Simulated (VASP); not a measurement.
# Ag (Fm-3m) in VASP: single point with r2SCAN+rVV10

Aim: the single point of Ag with r2SCAN+rVV10.

Everything below comes from runs of VASP 6.6.1. Logs are shortened: lines on timing, memory, paths and dates and some standing lists are left out, and cuts for length are marked.

## (1) The cell of the first run

The structure is cubic, space group Fm-3m (No. 225). The conventional cell has a = 4.076 Å, b = 4.076 Å, c = 4.076 Å, α = 90.00°, β = 90.00°, γ = 90.00°. Within 3.8 Å of Ag (site symmetry m-3m) lie 12 Ag at 2.88 Å.

## (2) Single point, r2SCAN+rVV10

Input file POSCAR:

```
Ag
1.0
    0.0000000000      2.0381266384      2.0381266384
    2.0381266384      0.0000000000      2.0381266384
    2.0381266384      2.0381266384      0.0000000000
Ag
1
Direct
    0.0000000000      0.0000000000      0.0000000000
```

Input file INCAR.step1:

```
SYSTEM = Ag
PREC = Accurate
ENCUT = 550
ISMEAR = 0
SIGMA = 0.1
LREAL = .FALSE.
LASPH = .TRUE.
NELM = 120
NBANDS = 12
GGA = PE
ALGO = Normal
EDIFF = 1E-5
LWAVE = .TRUE.
LCHARG = .FALSE.
GGA_COMPAT = .FALSE.
```

Input file INCAR.step2:

```
SYSTEM = Ag
PREC = Accurate
ENCUT = 550
EDIFF = 1E-6
ISMEAR = 0
SIGMA = 0.1
LREAL = .FALSE.
LASPH = .TRUE.
NELM = 120
ALGO = Normal
ISIF = 2
LWAVE = .FALSE.
LCHARG = .FALSE.
METAGGA = R2SCAN
LMIXTAU = .TRUE.
LUSE_VDW = .TRUE.
IVDW_NL = 2
BPARAM = 11.95
CPARAM = 0.0093
NBANDS = 12
ISTART = 1
GGA_COMPAT = .FALSE.
```

Input file KPOINTS:

```
regular mesh
0
G
  18 18 18
  0 0 0
```

Potentials or basis: VASP PAW PBE potentials, release 64 (Ag).

On the command line:

```bash
cat potpaw_PBE.64/Ag/POTCAR > POTCAR
cp INCAR.step1 INCAR
mpirun -np 1 vasp_std > vasp.out
cp INCAR.step2 INCAR
mpirun -np 1 vasp_std > vasp.out
```

OUTCAR:

```text
SYSTEM = Ag
   PREC = Accurate
   ENCUT = 550
   EDIFF = 1E-6
   ISMEAR = 0
   LREAL = .FALSE.
   LASPH = .TRUE.
   NELM = 120
   ISIF = 2
   METAGGA = R2SCAN
   IVDW_NL = 2
   BPARAM = 11.95
   ISTART = 1

 ion  position               nearest neighbor table
   1  0.000  0.000  0.000-

  LATTYP: Found a face centered cubic cell.
 ALAT       =     4.0762532768

  Lattice vectors:

 A1 = (   0.0000000000,   2.0381266384,   2.0381266384)
 A2 = (   2.0381266384,   0.0000000000,   2.0381266384)
 A3 = (   2.0381266384,   2.0381266384,   0.0000000000)

Analysis of symmetry for initial positions (statically):
=====================================================================
 Subroutine PRICEL returns:
 Original cell was already a primitive cell.

 Routine SETGRP: Setting up the symmetry group for a
 face centered cubic supercell.

 Subroutine GETGRP returns: Found 48 space group operations
 (whereof 48 operations were pure point group operations)
 out of a pool of 48 trial point group operations.

The static configuration has the point symmetry O_h .

Analysis of symmetry for dynamics (positions and initial velocities):
=====================================================================
 Subroutine PRICEL returns:
 Original cell was already a primitive cell.

 Routine SETGRP: Setting up the symmetry group for a
 face centered cubic supercell.

 Subroutine GETGRP returns: Found 48 space group operations
 (whereof 48 operations were pure point group operations)
 out of a pool of 48 trial point group operations.

The dynamic configuration has the point symmetry O_h .

 Subroutine INISYM returns: Found 48 space group operations
 (whereof 48 operations are pure point group operations),
 and found     1 'primitive' translations

----------------------------------------------------------------------------------------

                                     Primitive cell

  volume of cell :      16.9326

  direct lattice vectors                    reciprocal lattice vectors
     0.000000000  2.038126638  2.038126638    -0.245323323  0.245323323  0.245323323
     2.038126638  0.000000000  2.038126638     0.245323323 -0.245323323  0.245323323
     2.038126638  2.038126638  0.000000000     0.245323323  0.245323323 -0.245323323

  length of vectors
     2.882346334  2.882346334  2.882346334     0.424912460  0.424912460  0.424912460

  position of ions in fractional coordinates (direct lattice)
     0.000000000  0.000000000  0.000000000

  ion indices of the primitive-cell ions
   primitive index   ion index
                 1           1

----------------------------------------------------------------------------------------

 KPOINTS: regular mesh

Automatic generation of k-mesh.
 Grid dimensions read from file:
 generate k-points for:   18   18   18

 Generating k-lattice:

  Cartesian coordinates                     Fractional coordinates (reciprocal lattice)
    -0.013629074  0.013629074  0.013629074     0.055555556  0.000000000  0.000000000
     0.013629074 -0.013629074  0.013629074     0.000000000  0.055555556  0.000000000
     0.013629074  0.013629074 -0.013629074     0.000000000  0.000000000  0.055555556

  Length of vectors
     0.023606248  0.023606248  0.023606248

  Shift w.r.t. Gamma in fractional coordinates (k-lattice)
     0.000000000  0.000000000  0.000000000

 Subroutine IBZKPT returns following result:
 ===========================================

 Found    195 irreducible k-points:

 Following reciprocal coordinates:
            Coordinates               Weight
  0.000000  0.000000  0.000000      1.000000
  0.055556  0.000000  0.000000      8.000000
  0.111111  0.000000  0.000000      8.000000
  0.166667  0.000000  0.000000      8.000000
  0.222222  0.000000  0.000000      8.000000
  0.277778  0.000000  0.000000      8.000000
[... 16 lines left out ...]
 -0.277778  0.055556  0.000000     24.000000
 -0.222222  0.055556  0.000000     24.000000
 [... further k-points ...]
   k-points           NKPTS =    195   k-points in BZ     NKDIM =    195   number of bands    NBANDS=     12
   number of dos      NEDOS =    301   number of ions     NIONS =      1
   total plane-waves  NPLWV =  13824
   dimension x,y,z NGX =    24 NGY =   24 NGZ =   24
   dimension x,y,z NGXF=    48 NGYF=   48 NGZF=   48
   ions per type =               1
   NGX,Y,Z   is equivalent  to a cutoff of  13.84, 13.84, 13.84 a.u.
   NGXF,Y,Z  is equivalent  to a cutoff of  27.69, 27.69, 27.69 a.u.
 SYSTEM =  Ag
   PREC   = accura    normal or accurate (medium, high low for compatibility)
   ISTART =      1    job   : 0-new  1-cont  2-samecut
   ICHARG =      0    charge: 1-file 2-atom 10-const
   ISPIN  =      1    spin polarized calculation?
   LNONCOLLINEAR =      F non collinear calculations
   LSORBIT =      F    spin-orbit coupling
   LASPH  =      T    aspherical Exc in radial PAW
   ENCUT  =  550.0 eV  40.42 Ry    6.36 a.u.   5.51  5.51  5.51*2*pi/ulx,y,z
   NELM   =    120;   NELMIN=  2; NELMDL=  0     # of ELM steps
   EDIFF  = 0.1E-05   stopping-criterion for ELM
   LREAL  =      F    real-space projection
   EDIFFG = 0.1E-04   stopping-criterion for IOM
   NSW    =      0    number of steps for IOM
   IBRION =     -1    ionic relax: 0-MD 1-quasi-New 2-CG
   NFREE  =      0    steps in history (QN), initial steepest desc. (CG)
   ISIF   =      2    stress and relaxation
   ISYM   =      2    0-nonsym 1-usesym 2-fastsym
   POTIM  = 0.5000    time-step for ionic-motion
   TEBEG  =    0.0;   TEEND  =   0.0 temperature during run
   PSTRESS=    0.0 pullay stress
   NELECT =      11.0000    total number of electrons
   NUPDOWN=      -1.0000    fix difference up-down
   EMIN   =  10.00;   EMAX   =-10.00  energy-range for DOS
   EFERMI =   0.00;   METHOD = LEGACY
   ISMEAR =     0;   SIGMA  =   0.10  broadening in eV -4-tet -1-fermi 0-gaus
   EFERMI_NEDOS =   21; number of points for ismear=-14 and -15
   IALGO  =     38    algorithm
   IMIX   =      4    mixing-type and parameters
     AMIX     =   0.40;   BMIX     =  1.00
     AMIX_MAG =   1.60;   BMIX_MAG =  1.00
  volume/ion in A,a.u.               =      16.93       114.27
  Fermi-wavevector in a.u.,A,eV,Ry     =   1.417853  2.679354 27.351892  2.010307
  Thomas-Fermi vector in A             =   2.539040
   LORBIT       =      0    0 simple, 1 ext, 2 COOP (PROOUT), +10 PAW based schemes
   METAGGA = R2SCAN    functional components
   LHFCALC =     F    Hartree Fock is set to
   AEXX    =    0.0000 exact exchange contribution
   IVDW_NL    =     2    kernel type
   BPARAM     =11.9500
   IVDW    =     0    specifies the selected vdW correction
   LEPSILON=     F    determine dielectric tensor
   LRPA    =     F    only Hartree local field effects (RPA)
 non-spin polarized calculation
 Gauss-broadening in eV      SIGMA  =   0.10
  energy-cutoff  :      550.00
  volume of cell :       16.93
 maximum number of plane-waves:       531
 NGX is ok and might be reduce to    24

 number of electron      10.9999999 magnetization

 Free energy of the ion-electron system (eV)
  ---------------------------------------------------
  ext. energy  EPLUGINS =         0.00000000
  ---------------------------------------------------
  free energy    TOTEN  =       -21.03826565 eV

  energy without entropy =      -21.03731039  energy(sigma->0) =      -21.03778802

 E-fermi :   8.4589     XC(G=0): -13.0560

 val. band max:        8.4241568430   @ k =   0.5000   0.1667   0.0556
 cond. band min:       8.5969119856   @ k =   0.5000   0.3333   0.1111
 fundamental gap:      0.1727551426
 Fermi energy:         8.4589180535

 k-point     1 :       0.0000    0.0000    0.0000
  band No.  band energies     occupation
      1       0.4701      2.00000
      2       3.3508      2.00000
      3       3.3508      2.00000
      4       3.3508      2.00000
      5       4.4117      2.00000
      6       4.4117      2.00000
      7      25.1575      0.00000
      8      28.9316      0.00000
      9      28.9316      0.00000
     10      28.9316      0.00000
     11      33.8965      0.00000
     12      35.0056      0.00000

 k-point     2 :       0.0556    0.0000    0.0000
  band No.  band energies     occupation
      1       0.5707      2.00000
      2       3.3276      2.00000
      3       3.3789      2.00000
      4       3.3789      2.00000
      5       4.4008      2.00000
      6       4.4008      2.00000
      7      25.1768      0.00000
      8      28.0511      0.00000
      9      28.9710      0.00000
     10      28.9710      0.00000
     11      34.0101      0.00000
     12      34.8991      0.00000

 k-point     3 :       0.1111    0.0000    0.0000
  band No.  band energies     occupation
      1       0.8603      2.00000
      2       3.2748      2.00000
      3       3.4517      2.00000
      4       3.4517      2.00000
      5       4.3798      2.00000
      6       4.3798      2.00000
      7      24.9185      0.00000
      8      26.5832      0.00000
      9      29.0661      0.00000
     10      29.0661      0.00000
     11      33.1590      0.00000
     12      34.5183      0.00000
[... 286 lines left out ...]
 k-point    23 :      -0.2778    0.0556    0.0000
  band No.  band energies     occupation
      1       1.9727      2.00000
      2       3.4856      2.00000
      3       3.5468      2.00000
      4       4.0870      2.00000
      5       4.5655      2.00000
      6       5.1259      2.00000
      7      18.3125      0.00000
      8      25.0735      0.00000
      9      27.3715      0.00000
     10      29.9070      0.00000
     11      31.6716      0.00000
     12      31.8562      0.00000

 k-point    24 :      -0.2222    0.0556    0.0000
  band No.  band energies     occupation
      1       1.8754      2.00000
      2       3.3977      2.00000
      3       3.6016      2.00000
      4       3.6437      2.00000
      5       4.3660      2.00000
      6       4.7564      2.00000
      7      20.5395      0.00000
      8      25.3905      0.00000
      9      27.9226      0.00000
     10      30.5827      0.00000
     11      31.1709      0.00000
     12      32.1918      0.00000

 [... further k-points ...]

------------------------ aborting loop because EDIFF is reached ----------------------------------------

  FORCE on cell =-STRESS in cart. coord.  units (eV):
  Direction    XX          YY          ZZ          XY          YZ          ZX
  --------------------------------------------------------------------------------------
  -------------------------------------------------------------------------------------
  Total        0.0502366      0.0502366      0.0502366      0.0000000     -0.0000000     -0.0000000
  in kB        4.7534365      4.7534365      4.7534365      0.0000000     -0.0000000     -0.0000000
  external PRESSURE =       4.7534365 kB  Pullay stress =       0.0000000 kB

 VOLUME and BASIS-vectors are now :
 -----------------------------------------------------------------------------
  energy-cutoff  :      550.00
  volume of cell :       16.93
      direct lattice vectors                 reciprocal lattice vectors
     0.000000000  2.038126638  2.038126638    -0.245323323  0.245323323  0.245323323
     2.038126638  0.000000000  2.038126638     0.245323323 -0.245323323  0.245323323
     2.038126638  2.038126638  0.000000000     0.245323323  0.245323323 -0.245323323

 POSITION                                       TOTAL-FORCE (eV/Angst)
 -----------------------------------------------------------------------------------
      0.00000      0.00000      0.00000        -0.000000     -0.000000     -0.000000
 -----------------------------------------------------------------------------------
    total drift:                               -0.000000      0.000000      0.000000

  FREE ENERGIE OF THE ION-ELECTRON SYSTEM (eV)
  ---------------------------------------------------
  free  energy   TOTEN  =       -21.0382656462 eV

  energy  without entropy=      -21.0373103912  energy(sigma->0) =      -21.03778802
```

Run time: 3.3 min. Hardware: 1 thread of Intel Xeon 8481C, shared host; peak memory 0.24 GiB.

Results:

```yaml
Free_energy: -21.0383 eV
Pressure: 0.5 GPa
Band_gap_on_the_k_mesh: zero (an odd number of electrons rules out a gap without spin polarisation)
```

Levels at points of the mesh, in eV from the Fermi level:
```csv
k point,band 2,band 3,band 4,band 5,band 6,band 7,band 8,band 9,band 10,band 11
"(0.00, 0.00, 0.00)",-5.11,-5.11,-5.11,-4.05,-4.05,16.70,20.47,20.47,20.47,25.44
"(0.50, 0.00, 0.00)",-5.14,-5.14,-3.22,-3.22,-0.33,3.79,15.93,18.73,18.73,23.74
"(0.50, 0.50, 0.00)",-6.66,-3.26,-3.00,-3.00,1.75,7.07,11.21,11.21,17.80,17.99
```

Caveat: the PAW data sets were made with another functional, which shifts forces and pressure a little.

The gap in the log of VASP goes by the Fermi energy; the results here count the filled bands.